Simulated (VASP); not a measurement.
# TiCo3 (P4/mmm) in VASP: notebook, part 2 of 2

VASP 6.6.1. Earlier steps stand in the parts before.

**3. Single point, PBE, collinear spin, ferromagnetic start**

This run uses another cell than the first one, of 13.74 Å³/atom.

INCAR reads:

```
SYSTEM = TiCo3
PREC = Accurate ; ENCUT = 600
EDIFF = 1E-6 ; ISMEAR = 0
SIGMA = 0.1 ; LREAL = .False.
LASPH = .True. ; NELM = 200
ALGO = Normal ; ISIF = 2
LWAVE = .False. ; LCHARG = .True.
ISPIN = 2 ; MAGMOM = 0 3 3 3
LORBIT = 11 ; LMAXMIX = 4
GGA = PE ; LELF = .True.
LVHAR = .True. ; NBANDS = 32
GGA_COMPAT = .False.
```

KPOINTS reads:

```
regular mesh
0
Gamma
  6 6 4
  0 0 0
```

POSCAR reads:

```
TiCo3
1.0
    3.5777332500      0.0000000000      0.0000000000
    0.0000000000      3.5777332500      0.0000000000
    0.0000000000      0.0000000000      4.2946308000
Ti Co
1 3
Direct
    0.0000000000      0.0000000000      0.5000000000
    0.5000000000      0.5000000000      0.7626205700
    0.5000000000      0.5000000000      0.2373794300
    0.0000000000      0.0000000000      0.0000000000
```

Potentials or basis: VASP PAW PBE potentials, release 64 (Ti_sv, Co).

Run with:

```
$ cat potpaw_PBE.64/Ti_sv/POTCAR potpaw_PBE.64/Co/POTCAR > POTCAR
$ mpirun -np 1 vasp_std > vasp.out
```

OUTCAR:

```text
SYSTEM = TiCo3
   PREC = Accurate
   ENCUT = 600
   EDIFF = 1E-6
   ISMEAR = 0
   LREAL = .False.
   LASPH = .True.
   NELM = 200
   ISIF = 2
   ISPIN = 2
   LORBIT = 11
   GGA = PE

 ion  position               nearest neighbor table
   1  0.000  0.000  0.500-   4 2.15   4 2.15   2 2.77   3 2.77   2 2.77   3 2.77   2 2.77   3 2.77
                             2 2.77   3 2.77
   2  0.500  0.500  0.763-   3 2.04   3 2.26   4 2.73   4 2.73   4 2.73   4 2.73   1 2.77   1 2.77
                             1 2.77   1 2.77
   3  0.500  0.500  0.237-   2 2.04   2 2.26   4 2.73   4 2.73   4 2.73   4 2.73   1 2.77   1 2.77
                             1 2.77   1 2.77
   4  0.000  0.000  0.000-   1 2.15   1 2.15   3 2.73   2 2.73   2 2.73   3 2.73   2 2.73   3 2.73
                             2 2.73   3 2.73

  LATTYP: Found a simple tetragonal cell.
 ALAT       =     3.5777332500
 C/A-ratio  =     1.2003775854

  Lattice vectors:

 A1 = (   3.5777332500,   0.0000000000,   0.0000000000)
 A2 = (   0.0000000000,   3.5777332500,   0.0000000000)
 A3 = (   0.0000000000,   0.0000000000,   4.2946308000)

Analysis of symmetry for initial positions (statically):
=====================================================================
 Subroutine PRICEL returns:
 Original cell was already a primitive cell.

 Routine SETGRP: Setting up the symmetry group for a
 simple tetragonal supercell.

 Subroutine GETGRP returns: Found 16 space group operations
 (whereof 16 operations were pure point group operations)
 out of a pool of 16 trial point group operations.

The static configuration has the point symmetry D_4h.

Analysis of symmetry for dynamics (positions and initial velocities):
=====================================================================
 Subroutine PRICEL returns:
 Original cell was already a primitive cell.

 Routine SETGRP: Setting up the symmetry group for a
 simple tetragonal supercell.

 Subroutine GETGRP returns: Found 16 space group operations
 (whereof 16 operations were pure point group operations)
 out of a pool of 16 trial point group operations.

The dynamic configuration has the point symmetry D_4h.

Analysis of structural, dynamic, and magnetic symmetry:
=====================================================================
 Subroutine PRICEL returns:
 Original cell was already a primitive cell.

 Routine SETGRP: Setting up the symmetry group for a
 simple tetragonal supercell.

 Subroutine GETGRP returns: Found 16 space group operations
 (whereof 16 operations were pure point group operations)
 out of a pool of 16 trial point group operations.

The overall configuration has the point symmetry D_4h.

 Subroutine INISYM returns: Found 16 space group operations
 (whereof 16 operations are pure point group operations),
 and found     1 'primitive' translations

----------------------------------------------------------------------------------------

                                     Primitive cell

  volume of cell :      54.9720

  direct lattice vectors                    reciprocal lattice vectors
     3.577733250  0.000000000  0.000000000     0.279506584  0.000000000  0.000000000
     0.000000000  3.577733250  0.000000000     0.000000000  0.279506584  0.000000000
     0.000000000  0.000000000  4.294630800     0.000000000  0.000000000  0.232848887

  length of vectors
     3.577733250  3.577733250  4.294630800     0.279506584  0.279506584  0.232848887
[... 87 lines left out ...]
   EDIFFG = 0.1E-04   stopping-criterion for IOM
   NSW    =      0    number of steps for IOM
   IBRION =     -1    ionic relax: 0-MD 1-quasi-New 2-CG
   NFREE  =      0    steps in history (QN), initial steepest desc. (CG)
   ISIF   =      2    stress and relaxation
   ISYM   =      2    0-nonsym 1-usesym 2-fastsym
   POTIM  = 0.5000    time-step for ionic-motion
   TEBEG  =    0.0;   TEEND  =   0.0 temperature during run
   PSTRESS=    0.0 pullay stress
   NELECT =      39.0000    total number of electrons
   NUPDOWN=      -1.0000    fix difference up-down
   EMIN   =  10.00;   EMAX   =-10.00  energy-range for DOS
   EFERMI =   0.00;   METHOD = LEGACY
   ISMEAR =     0;   SIGMA  =   0.10  broadening in eV -4-tet -1-fermi 0-gaus
   EFERMI_NEDOS =   21; number of points for ismear=-14 and -15
   IALGO  =     38    algorithm
   IMIX   =      4    mixing-type and parameters
     AMIX     =   0.40;   BMIX     =  1.00
     AMIX_MAG =   1.60;   BMIX_MAG =  1.00
  volume/ion in A,a.u.               =      13.74        92.74
  Fermi-wavevector in a.u.,A,eV,Ry     =   1.460099  2.759188 29.006132  2.131891
  Thomas-Fermi vector in A             =   2.576589
   LORBIT       =     11    0 simple, 1 ext, 2 COOP (PROOUT), +10 PAW based schemes
   GGA     = PE    functional components
   LHFCALC =     F    Hartree Fock is set to
   AEXX    =    0.0000 exact exchange contribution
   IVDW    =     0    specifies the selected vdW correction
   LEPSILON=     F    determine dielectric tensor
   LRPA    =     F    only Hartree local field effects (RPA)
 spin polarized calculation
 Gauss-broadening in eV      SIGMA  =   0.10
  energy-cutoff  :      600.00
  volume of cell :       54.97
 maximum number of plane-waves:      1848
 NGX is ok and might be reduce to    30
   NGX = 15   NGY = 15   NGZ = 17

 number of electron      38.9999993 magnetization       4.0798052

 Free energy of the ion-electron system (eV)
  ---------------------------------------------------
  ext. energy  EPLUGINS =         0.00000000
  ---------------------------------------------------
  free energy    TOTEN  =       -26.84177818 eV

  energy without entropy =      -26.80061385  energy(sigma->0) =      -26.82119602

 E-fermi :   8.3806     XC(G=0): -12.1352

 val. band max:        8.3792418690   @ k =   0.3333   0.1667   0.0000
 cond. band min:       8.3849043847   @ k =   0.0000   0.0000   0.0000
 fundamental gap:      0.0056625158
 Fermi energy:         8.3805767058

 spin component 1

 k-point     1 :       0.0000    0.0000    0.0000
  band No.  band energies     occupation
      1     -48.5400      1.00000
      2     -24.9325      1.00000
      3     -24.7187      1.00000
      4     -24.7187      1.00000
      5       0.8648      1.00000
      6       3.7248      1.00000
[... 805 lines left out ...]
     30      19.7795      0.00000
     31      20.0738      0.00000

 [... further k-points ...]

 spin component 2

 k-point     1 :       0.0000    0.0000    0.0000
  band No.  band energies     occupation
      1     -48.8291      1.00000
      2     -25.2010      1.00000
      3     -25.0243      1.00000
      4     -25.0243      1.00000
      5       0.9548      1.00000
      6       4.6194      1.00000
[... 805 lines left out ...]
     30      20.0384      0.00000
     31      20.3136      0.00000

 [... further k-points ...]

 [bands above 31 left out]

------------------------ aborting loop because EDIFF is reached ----------------------------------------

  FORCE on cell =-STRESS in cart. coord.  units (eV):
  Direction    XX          YY          ZZ          XY          YZ          ZX
  --------------------------------------------------------------------------------------
  -------------------------------------------------------------------------------------
  Total       -6.8629351     -6.8629351     14.0036655      0.0000000      0.0000000      0.0000000
  in kB     -200.0224417   -200.0224417    408.1413166      0.0000000      0.0000000      0.0000000
  external PRESSURE =       2.6988111 kB  Pullay stress =       0.0000000 kB

 VOLUME and BASIS-vectors are now :
 -----------------------------------------------------------------------------
  energy-cutoff  :      600.00
  volume of cell :       54.97
      direct lattice vectors                 reciprocal lattice vectors
     3.577733250  0.000000000  0.000000000     0.279506584  0.000000000  0.000000000
     0.000000000  3.577733250  0.000000000     0.000000000  0.279506584  0.000000000
     0.000000000  0.000000000  4.294630800     0.000000000  0.000000000  0.232848887

 POSITION                                       TOTAL-FORCE (eV/Angst)
 -----------------------------------------------------------------------------------
      0.00000      0.00000      2.14732         0.000000      0.000000      0.000000
      1.78887      1.78887      3.27517         0.000000     -0.000000     -1.533229
      1.78887      1.78887      1.01946         0.000000      0.000000      1.533229
      0.00000      0.00000      0.00000         0.000000      0.000000      0.000000
 -----------------------------------------------------------------------------------
    total drift:                                0.000000      0.000000     -0.000000

  FREE ENERGIE OF THE ION-ELECTRON SYSTEM (eV)
  ---------------------------------------------------
  free  energy   TOTEN  =       -26.8417781848 eV

  energy  without entropy=      -26.8006138530  energy(sigma->0) =      -26.82119602

 total charge

# of ion       s       p       d       tot
------------------------------------------
    1        2.239   6.149   1.975  10.362
    2        0.512   0.444   7.269   8.225
    3        0.512   0.444   7.269   8.225
    4        0.489   0.368   7.423   8.280
--------------------------------------------------
tot          3.752   7.405  23.936  35.093

 magnetization (x)

# of ion       s       p       d       tot
------------------------------------------
    1       -0.017  -0.011  -0.302  -0.330
    2        0.019   0.011   1.662   1.692
    3        0.019   0.011   1.662   1.692
    4        0.012  -0.019   1.059   1.052
--------------------------------------------------
tot          0.033  -0.008   4.082   4.107
```

Run time: 3.9 min. Hardware: 1 thread of Oxide Virtual Turin-like, shared host; peak memory 0.23 GiB.

What came out:

```
Free energy                                           : -26.8418 eV
Pressure                                              : 0.3 GPa
Largest force                                         : 1.533 eV/Å
Net moment                                            : 4.08 μB per cell
Site moments                                          : Ti -0.33; Co +1.69, +1.05 (each value once) μB
Valence electrons inside the program's atomic spheres : Ti 10.36; Co 8.22, 8.28 (each value once)
```

Forces on the atoms (eV/Å):
```
Ti   0.000  0.000  0.000
Co   0.000  0.000 -1.533
Co   0.000  0.000  1.533
Co   0.000  0.000  0.000
```

Stress tensor (GPa, compression positive):
```
-20.00   0.00   0.00
  0.00 -20.00   0.00
  0.00   0.00  40.81
```

Caveat: the k points lie up to 0.37 Å⁻¹ apart; forces of over 1 eV/Å act on the atoms, so gaps and moduli don't describe the material at rest.

**4. Relaxation of cell and atoms, PBE, collinear spin, ferromagnetic start**

This run uses another cell than the first one, of 13.74 Å³/atom.

INCAR reads:

```
SYSTEM = TiCo3
PREC = Accurate
ENCUT = 600
EDIFF = 1E-7
ISMEAR = 0
SIGMA = 0.1
LREAL = .FALSE.
LASPH = .TRUE.
NELM = 200
ALGO = Normal
ISIF = 3
LWAVE = .FALSE.
LCHARG = .FALSE.
ISPIN = 2
MAGMOM = 0 3 3 3
LORBIT = 11
LMAXMIX = 4
GGA = PE
IBRION = 2
NSW = 90
EDIFFG = -0.04
GGA_COMPAT = .FALSE.
NELMIN = 4
```

KPOINTS reads:

```
regular mesh
0
G
  6 6 4
  0 0 0
```

POSCAR is that of step 3.

Run with:

```
$ cat potpaw_PBE.64/Ti_sv/POTCAR potpaw_PBE.64/Co/POTCAR > POTCAR
$ mpirun -np 1 vasp_std > vasp.out
```

Run time: 40 min. Hardware: 1 thread of Oxide Virtual Turin-like, shared host; peak memory 0.24 GiB.

The run converged. Its results:

| Item | Value |
| --- | --- |
| Free energy | -29.5115 eV |
| Relaxed volume | 12.04 Å³/atom |
| Relaxed cell | a = 3.017 Å, b = 3.017 Å, c = 5.290 Å, α = 90.00°, β = 90.00°, γ = 90.00° |
| Space group after relaxing (to 0.1 Å) | P4/mmm (No. 123) |
| Energy gained by relaxing | 667.4 meV/atom |
| Ionic steps | 15 |
| Pressure after relaxing | 0.1 GPa |
| Largest force after relaxing | 0.011 eV/Å |
| Net moment | 3.42 μB per cell |
| Site moments | Ti -0.37; Co +1.13, +1.67 (each value once) μB |
| Valence electrons inside the program's atomic spheres | Ti 10.35; Co 8.29, 8.20 (each value once) |

Forces in eV/Å, atoms in the order of the input:
```
Ti   0.000  0.000  0.000
Co   0.000  0.000  0.011
Co   0.000  0.000 -0.011
Co   0.000  0.000  0.000
```

Stress tensor (GPa, compression positive):
```
0.05 0.00 0.00
0.00 0.05 0.00
0.00 0.00 0.21
```

The path:
```
step  energy change (eV)  largest force (eV/Å)  pressure (GPa)  volume (Å³)
   1              0.0000                1.5332            0.31        54.97
   2             -1.9656                0.9456          -13.10        54.09
   3             -2.1755                1.2005          -13.07        53.47
   4             -2.2815                1.3066           -9.44        51.80
   5             -2.2756                1.3058          -11.26        52.48
   6             -2.2437                1.2832          -12.35        53.00
   7             -2.4245                0.8729           15.54        44.84
   8             -2.5493                1.1218            2.13        47.72
   9             -2.6404                0.4214            0.48        48.00
  10             -2.6538                0.0389           -0.15        48.18
  11             -2.6674                0.0571            0.28        48.12
  12             -2.6686                0.1011            0.41        48.09
  13             -2.6694                0.0235           -0.57        48.35
  14             -2.6695                0.0401           -0.39        48.30
  15             -2.6697                0.0105            0.10        48.16
```

Final structure:
```
Ti Co
1.0
     3.01735    0.00000    0.00000
     0.00000    3.01735    0.00000
     0.00000    0.00000    5.28973
Ti Co
1 3
Direct
  0.00000 0.00000 0.50000
  0.50000 0.50000 0.76346
  0.50000 0.50000 0.23654
  0.00000 0.00000 0.00000
```

Levels at points of the mesh, in eV from the Fermi level:
Spin up:
| k point | band 19 | band 20 | band 21 | band 22 | band 23 | band 24 |
| --- | --- | --- | --- | --- | --- | --- |
| (0.00, 0.00, 0.00) | -1.33 | -1.13 | -0.99 | 0.59 | 0.86 | 2.24 |
| (0.50, 0.00, 0.00) | -0.86 | -0.81 | -0.80 | 0.49 | 1.09 | 1.14 |
| (0.50, 0.50, 0.00) | -1.01 | -0.79 | -0.10 | -0.10 | 1.36 | 1.36 |
| (0.00, 0.00, 0.50) | -1.37 | -1.26 | -0.81 | 0.57 | 1.19 | 1.66 |
| (0.50, 0.00, 0.50) | -1.06 | -0.76 | -0.73 | -0.14 | 0.29 | 0.94 |
| (0.50, 0.50, 0.50) | -1.55 | -1.48 | -1.48 | -0.55 | 2.01 | 3.55 |
Spin down:
| k point | band 16 | band 17 | band 18 | band 19 | band 20 | band 21 |
| --- | --- | --- | --- | --- | --- | --- |
| (0.00, 0.00, 0.00) | -0.94 | -0.67 | -0.51 | -0.51 | -0.11 | 0.25 |
| (0.50, 0.00, 0.00) | -0.21 | 0.01 | 0.41 | 0.58 | 0.60 | 0.65 |
| (0.50, 0.50, 0.00) | -0.21 | -0.14 | -0.14 | 0.17 | 0.26 | 0.34 |
| (0.00, 0.00, 0.50) | -1.04 | -0.16 | -0.16 | 0.06 | 0.16 | 0.49 |
| (0.50, 0.00, 0.50) | -1.01 | -0.10 | 0.06 | 0.38 | 0.51 | 0.77 |
| (0.50, 0.50, 0.50) | -1.47 | -0.28 | -0.27 | 0.20 | 0.23 | 0.34 |

Caveat: the k points lie up to 0.35 Å⁻¹ apart in the final cell; a cell axis changed by over 15 % at a fixed basis, so the end point is rough.

**5. Overview**

```csv
task,cell,gap on the mesh (eV),pressure (GPa),moment (μB),largest force (eV/Å)
single point,"a = 3.020, b = 3.020, c = 5.299 Å, 4 atoms, atomic positions A",none,-0.6,3.42,-
single point,"a = 3.578, b = 3.578, c = 4.295 Å, 4 atoms, atomic positions B",none,0.3,4.08,1.53
relaxation of cell and atoms,"relaxed from a = 3.578, b = 3.578, c = 4.295 Å, 4 atoms, atomic positions B",none,0.1,3.42,0.01
```

Alike in all rows: level PBE; potentials or basis VASP PAW PBE potentials, release 64 (Ti_sv, Co); spin collinear, ferromagnetic start; k mesh 6 × 6 × 4; cutoff (eV) 600; smearing gaussian 0.1 eV.

Caveats: some runs use coarse meshes; forces of over 1 eV/Å act on the atoms, so gaps and moduli don't describe the material at rest (at least some runs); a cell axis changed by over 15 % at a fixed basis, so the end point is rough (at least some runs).

Absolute energies hang on the potentials; compare differences alone.

The gap in the log of VASP goes by the Fermi energy; the results here count the filled bands.